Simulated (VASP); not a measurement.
# KBr (P1) in VASP: single point with HSE06

Aim: the single point of KBr with HSE06.

All numbers are computed with VASP 6.6.1; they aren't measurements. Logs are shortened: lines on timing, memory, paths and dates and some standing lists are left out, and cuts for length are marked.

## (1) The cell of the first run

The typed cell holds 64 atoms: a = 12.458 Å, b = 12.458 Å, c = 12.458 Å, α = 90.00°, β = 90.00°, γ = 90.00°.

## (2) Single point, HSE06

File POSCAR:

```
KBr
1.0
   12.4581000000      0.0000000000      0.0000000000
    0.0000000000     12.4581000000      0.0000000000
    0.0000000000      0.0000000000     12.4581000000
Br K
32 32
Direct
    0.2501340000      0.9986070000      0.9932550000
    0.2600320000      0.0166880000      0.5027280000
    0.2558170000      0.5160270000      0.9858710000
    0.2512220000      0.5196980000      0.4939410000
    0.7371470000      0.9944610000      0.9995960000
    0.7580490000      0.0193570000      0.5063250000
    0.7324840000      0.4912480000      0.9972060000
    0.7596470000      0.5093120000      0.5111110000
    0.0064360000      0.2336300000      0.0090020000
    0.9970190000      0.2619590000      0.4945650000
    0.9803930000      0.7591440000      0.9825940000
    0.9992820000      0.7471190000      0.4936450000
    0.4850940000      0.2413350000      0.0180200000
    0.5312980000      0.2398370000      0.4937090000
    0.4813020000      0.7491570000      0.0115550000
    0.5090220000      0.7648250000      0.5069880000
    0.0121590000      0.0048210000      0.2493960000
    0.9919340000      0.0012520000      0.7802240000
    0.9810840000      0.5129370000      0.2350740000
    0.0135410000      0.5095860000      0.7281940000
    0.4963460000      0.9962610000      0.2552120000
    0.5008970000      0.0089230000      0.7541580000
    0.5043230000      0.5066940000      0.2597890000
    0.5157910000      0.5008790000      0.7357350000
    0.2487620000      0.2376790000      0.2467620000
    0.2482690000      0.2514980000      0.7547930000
    0.2594010000      0.7490630000      0.2730790000
    0.2673140000      0.7497280000      0.7345270000
    0.7491970000      0.2297860000      0.2275730000
    0.7271000000      0.2491740000      0.7375470000
    0.7449770000      0.7466110000      0.2530910000
    0.7573740000      0.7502030000      0.7575880000
    0.0135660000      0.9816530000      0.0003040000
    0.9908680000      0.9940580000      0.5205630000
    0.9910350000      0.5274650000      0.0097930000
    0.0199270000      0.5341240000      0.4787810000
    0.4929480000      0.0153530000      0.9969550000
    0.5063590000      0.9942960000      0.4936250000
    0.5058980000      0.5051060000      0.0133610000
    0.5099110000      0.5042870000      0.5023930000
    0.2455150000      0.2451750000      0.0093100000
    0.2584660000      0.2359030000      0.5224910000
    0.2468980000      0.7400410000      0.9821070000
    0.2338370000      0.7511060000      0.5115710000
    0.7409790000      0.2352040000      0.0069750000
    0.7705700000      0.2478550000      0.5080390000
    0.7286990000      0.7593570000      0.0034500000
    0.7426520000      0.7409850000      0.5140920000
    0.2492260000      0.0018620000      0.2668910000
    0.2402590000      0.9964630000      0.7432300000
    0.2678090000      0.4878860000      0.2520780000
    0.2444420000      0.5153980000      0.7563750000
    0.7418560000      0.9964100000      0.2323340000
    0.7471820000      0.9892440000      0.7440350000
    0.7580570000      0.5148220000      0.2388670000
    0.7348810000      0.5083570000      0.7482880000
    0.9907400000      0.2567480000      0.2323240000
    0.9755970000      0.2481030000      0.7755930000
    0.9905900000      0.7694970000      0.2605000000
    0.9965460000      0.7416610000      0.7408500000
    0.4976160000      0.2651230000      0.2336920000
    0.5071680000      0.2524460000      0.7704560000
    0.4835800000      0.7510570000      0.2631280000
    0.4994380000      0.7590880000      0.7623740000
```

File INCAR.step1:

```
SYSTEM = KBr
  PREC = Accurate
  ENCUT = 400
  EDIFF = 1E-5
  ISMEAR = -1
  SIGMA = 0.05
  LREAL = Auto
  LASPH = .True.
  NELM = 120
  ALGO = Normal
  ISIF = 2
  LWAVE = .True.
  NBANDS = 294
  GGA = PE
  GGA_COMPAT = .False.
  LUSENCCL = .False.
```

File INCAR.step2:

```
SYSTEM = KBr
  PREC = Accurate
  ENCUT = 400
  EDIFF = 1E-6
  ISMEAR = -1
  SIGMA = 0.05
  LREAL = Auto
  LASPH = .True.
  NELM = 120
  ALGO = Normal
  ISIF = 2
  LWAVE = .False.
  LCHARG = .True.
  GGA = PE
  LHFCALC = .True.
  HFSCREEN = 0.2079
  PRECFOCK = Fast
  LELF = .True.
  LVHAR = .True.
  NBANDS = 294
  ISTART = 1
  GGA_COMPAT = .False.
  LUSENCCL = .False.
```

File KPOINTS:

```
regular mesh
0
Gamma
  1 1 1
  0 0 0
```

Potentials or basis: VASP PAW PBE potentials, release 64 (Br, K_sv).

Command:

```console
cat potpaw_PBE.64/Br/POTCAR potpaw_PBE.64/K_sv/POTCAR > POTCAR
cp INCAR.step1 INCAR
mpirun -np 1 vasp_gam > vasp.out
cp INCAR.step2 INCAR
mpirun -np 1 vasp_gam > vasp.out
```

OUTCAR:

```text
SYSTEM = KBr
   PREC = Accurate
   ENCUT = 400
   EDIFF = 1E-6
   ISMEAR = -1
   LREAL = Auto
   LASPH = .True.
   NELM = 120
   ISIF = 2
   GGA = PE
   LHFCALC = .True.
   HFSCREEN = 0.2079
   PRECFOCK = Fast
   ISTART = 1

 ion  position               nearest neighbor table
   1  0.250  0.999  0.993-  33 2.96  37 3.03  41 3.08  50 3.12  43 3.22
   2  0.260  0.017  0.503-  42 2.74  49 2.95  50 3.02  38 3.08
   3  0.256  0.516  0.986-  43 2.79  52 2.86  39 3.14
   4  0.251  0.520  0.494-  36 2.89  44 2.90  51 3.05  40 3.23  52 3.27
   5  0.737  0.994  1.000-  53 2.90  47 2.93  45 3.00  37 3.05  54 3.19
   6  0.758  0.019  0.506-  46 2.85  34 2.92  54 2.99  38 3.16
   7  0.732  0.491  0.997-  39 2.84  55 3.04  56 3.11  45 3.19  35 3.26
   8  0.760  0.509  0.511-  48 2.89  56 2.97  40 3.11  46 3.26  36 3.28
   9  0.006  0.234  0.009-  57 2.80  58 2.94  41 2.98  33 3.14
  10  0.997  0.262  0.495-  46 2.83  57 3.27  42 3.29
  11  0.980  0.759  0.983-  33 2.81  35 2.91  60 3.03  47 3.15
  12  0.999  0.747  0.494-  36 2.67  59 2.92  44 2.93  60 3.08  34 3.10  48 3.21
  13  0.485  0.241  0.018-  61 2.71  37 2.83  41 2.99  62 3.10  45 3.19  39 3.30
  14  0.531  0.240  0.494-  46 2.99  38 3.07  61 3.28
  15  0.481  0.749  0.012-  43 2.95  39 3.06  47 3.09  64 3.11  63 3.13
  16  0.509  0.765  0.507-  38 2.86  48 2.93  63 3.06  64 3.18  40 3.25
  17  0.012  0.005  0.249-  59 2.95  49 2.96  33 3.12  57 3.16
[... 33 lines left out ...]
  51  0.268  0.488  0.252-  23 2.96   4 3.05  25 3.13  27 3.27
  52  0.244  0.515  0.756-   3 2.86  20 2.90  28 2.95   4 3.27  26 3.29
  53  0.742  0.996  0.232-   5 2.90  29 2.91  21 3.07  31 3.12
  54  0.747  0.989  0.744-  32 2.99   6 2.99  22 3.08  18 3.09   5 3.19  30 3.25
  55  0.758  0.515  0.239-  19 2.78  31 2.90   7 3.04  23 3.17
  56  0.735  0.508  0.748-  24 2.74   8 2.97  32 3.03   7 3.11  30 3.23
  57  0.991  0.257  0.232-   9 2.80  29 3.03  17 3.16  19 3.19  25 3.23  10 3.27
  58  0.976  0.248  0.776-   9 2.94  18 3.08  30 3.13
  59  0.991  0.769  0.261-  12 2.92  17 2.95  31 3.07  19 3.21
  60  0.997  0.742  0.741-  20 2.90  32 2.99  11 3.03  12 3.08  18 3.27
  61  0.498  0.265  0.234-  13 2.71  23 3.03  25 3.12  29 3.17  14 3.28
  62  0.507  0.252  0.770-  30 2.77  22 3.04  13 3.10  24 3.13  26 3.23
  63  0.484  0.751  0.263-  27 2.80  23 3.06  16 3.06  21 3.06  15 3.13  31 3.26
  64  0.499  0.759  0.762-  28 2.91  22 3.11  15 3.11  16 3.18  32 3.22  24 3.24

  LATTYP: Found a simple cubic cell.
 ALAT       =    12.4581000000

  Lattice vectors:

 A1 = (  12.4581000000,   0.0000000000,   0.0000000000)
 A2 = (   0.0000000000,  12.4581000000,   0.0000000000)
 A3 = (   0.0000000000,   0.0000000000,  12.4581000000)
[... 241 lines left out ...]
   EFERMI =   0.00;   METHOD = LEGACY
   ISMEAR =    -1;   SIGMA  =   0.05  broadening in eV -4-tet -1-fermi 0-gaus
   EFERMI_NEDOS =   21; number of points for ismear=-14 and -15
   IALGO  =     38    algorithm
   IMIX   =      1    mixing-type and parameters
     AMIX     =   0.40;   BMIX     =  1.00
     AMIX_MAG =   1.60;   BMIX_MAG =  1.00
  volume/ion in A,a.u.               =      30.21       203.88
  Fermi-wavevector in a.u.,A,eV,Ry     =   1.051267  1.986606 15.036644  1.105162
  Thomas-Fermi vector in A             =   2.186303
   LORBIT       =      0    0 simple, 1 ext, 2 COOP (PROOUT), +10 PAW based schemes
   GGA     = PE    functional components
   LHFCALC =     T    Hartree Fock is set to
   PRECFOCK=fast      Normal, Fast or Accurate (Low or Medium for compatibility)
   ENCUT4O =  -1.0   cutoff for four orbital integrals eV
   NKREDX  =     1    reduce k-point grid by
   NKREDY  =     1    reduce k-point grid by
   NKREDZ  =     1    reduce k-point grid by
   AEXX    =    0.2500 exact exchange contribution
   HFSCREEN=    0.2079 screening length (either q_TF or 0.3 A-1)
   HFSCREENC=   0.2079 screening length for correlation (either q_TF or 0.3 A-1)
   ENCUTFOCK=  -1.0 apply spherical cutoff to Coloumb kernel
   IVDW    =     0    specifies the selected vdW correction
   LEPSILON=     F    determine dielectric tensor
   LRPA    =     F    only Hartree local field effects (RPA)
 non-spin polarized calculation
  energy-cutoff  :      400.00
  volume of cell :     1933.55
 maximum number of plane-waves:     17517
 NGX is ok and might be reduce to    84

 number of electron     512.0000035 magnetization

 Free energy of the ion-electron system (eV)
  ---------------------------------------------------
  ext. energy  EPLUGINS =         0.00000000
  ---------------------------------------------------
  free energy    TOTEN  =      -217.08523813 eV

  energy without entropy =     -217.08523813  energy(sigma->0) =     -217.08523813

 E-fermi :  -0.1943     XC(G=0):  -6.7339

 val. band max:       -1.4939192617   @ k =   0.0000   0.0000   0.0000
 cond. band min:       4.2520784345   @ k =   0.0000   0.0000   0.0000
 fundamental gap:      5.7459976962
 Fermi energy:        -0.1943450924

 k-point     1 :       0.0000    0.0000    0.0000
  band No.  band energies     occupation
      1     -31.8751      2.00000
      2     -31.8212      2.00000
      3     -31.8106      2.00000
      4     -31.7202      2.00000
      5     -31.7195      2.00000
      6     -31.7083      2.00000
[... 260 lines left out ...]
    267       5.8120      0.00000
    268       5.8640      0.00000
 [bands above 268 left out]

------------------------ aborting loop because EDIFF is reached ----------------------------------------

  FORCE on cell =-STRESS in cart. coord.  units (eV):
  Direction    XX          YY          ZZ          XY          YZ          ZX
  --------------------------------------------------------------------------------------
  -------------------------------------------------------------------------------------
  Total       75.4449517     77.8123533     79.2502663     -0.3623337      0.9746770      1.1550992
  in kB       62.5151575     64.4768326     65.6683153     -0.3002368      0.8076363      0.9571377
  external PRESSURE =      64.2201018 kB  Pullay stress =       0.0000000 kB

 VOLUME and BASIS-vectors are now :
 -----------------------------------------------------------------------------
  energy-cutoff  :      400.00
  volume of cell :     1933.55
      direct lattice vectors                 reciprocal lattice vectors
    12.458100000  0.000000000  0.000000000     0.080269062  0.000000000  0.000000000
     0.000000000 12.458100000  0.000000000     0.000000000  0.080269062  0.000000000
     0.000000000  0.000000000 12.458100000     0.000000000  0.000000000  0.080269062

 POSITION                                       TOTAL-FORCE (eV/Angst)
 -----------------------------------------------------------------------------------
      3.11619     12.44075     12.37407         0.170278     -0.248329      0.176249
      3.23950      0.20790      6.26304        -0.346870     -1.344029      0.147035
      3.18699      6.42872     12.28208        -0.165753     -1.140967      0.905647
      3.12975      6.47445      6.15357         0.673169     -0.824494      0.231329
      9.18345     12.38909     12.45307         0.316414      0.131640     -0.570560
      9.44385      0.24115      6.30785        -0.298655     -1.024959     -0.462198
[... 56 lines left out ...]
      6.02449      9.35674      3.27807         0.929575      0.096293     -0.155884
      6.22205      9.45679      9.49773         0.480108     -0.103229     -0.105521
 -----------------------------------------------------------------------------------
    total drift:                                0.028080     -0.008608      0.030395

  FREE ENERGIE OF THE ION-ELECTRON SYSTEM (eV)
  ---------------------------------------------------
  free  energy   TOTEN  =      -217.0852381280 eV

  energy  without entropy=     -217.0852381280  energy(sigma->0) =     -217.08523813
```

Run time: 15 min. Hardware: 1 × NVIDIA H100 80GB with 1 thread of AMD EPYC 7R13 (Zen 3), shared host; peak memory 1.7 GiB.

What came out:

* Free energy: -217.0852 eV
* Pressure: 6.4 GPa
* Largest force: 2.180 eV/Å
* Band gap on the k mesh: 5.75 eV

Forces in eV/Å, atoms in the order of the input:
```
Br   0.170 -0.248  0.176
Br  -0.347 -1.344  0.147
Br  -0.166 -1.141  0.906
Br   0.673 -0.824  0.231
Br   0.316  0.132 -0.571
Br  -0.299 -1.025 -0.462
Br   0.891  0.030 -0.160
Br   0.210 -0.534 -0.594
Br  -0.385  0.292 -0.564
Br   0.980 -0.038  0.079
Br   0.107 -0.487  0.378
Br  -0.610  1.663  0.457
Br   0.260  0.828 -1.291
Br  -0.734  0.392 -0.001
Br   0.356  0.230 -0.012
Br  -0.506 -0.718  0.234
Br  -0.543  0.222  0.224
Br   0.013 -0.096 -1.356
Br   1.239 -0.082  0.651
Br  -0.707 -0.625  0.370
Br   0.030  0.259 -0.448
Br  -0.204 -0.209 -0.242
Br   0.341  0.018 -0.138
Br  -1.472  0.134  0.713
Br  -0.074  0.529  0.488
Br  -0.114  0.129  0.500
Br  -1.190 -0.137 -0.589
Br  -0.528  0.341  0.760
Br  -0.119  0.745  1.285
Br   1.117 -0.014  0.708
Br  -0.140  0.474  0.124
Br  -0.316 -0.056  0.073
K   -0.298  0.776  1.109
K    0.568  0.407 -0.227
K    0.132 -0.737 -1.042
K   -0.561 -2.106  0.004
K   -0.047 -0.969  0.249
K    0.122  0.658  0.347
K   -0.729 -0.180 -0.335
K   -0.161 -0.166 -0.249
K   -0.075  0.251 -0.477
K    0.032  1.488 -0.639
K   -0.489  1.117  0.400
K    0.638  0.664 -0.623
K    0.140  0.350 -1.283
K   -0.473  0.787 -0.660
K    0.083 -0.506  0.056
K    0.352  0.663 -0.348
K    0.232 -0.370 -0.539
K    0.190  0.205  0.265
K   -0.635  0.158 -0.224
K    0.622 -0.746 -0.745
K    0.246 -0.336  0.843
K   -0.095  0.401  0.278
K   -1.013 -0.765  0.475
K    1.426 -0.325  0.264
K    0.204  0.063  1.155
K    0.264  0.380 -0.714
K    0.261 -0.327 -0.676
K    0.295  0.522  0.046
K    0.221 -0.347  1.757
K   -1.114  0.157 -0.282
K    0.930  0.096 -0.156
K    0.480 -0.103 -0.106
```

Stress tensor (GPa, compression positive):
```
 6.25 -0.03  0.10
-0.03  6.45  0.08
 0.10  0.08  6.57
```

Caveat: the k points lie up to 0.50 Å⁻¹ apart; the PAW data sets were made with another functional, which shifts forces and pressure a little. A k mesh can miss the band edges.
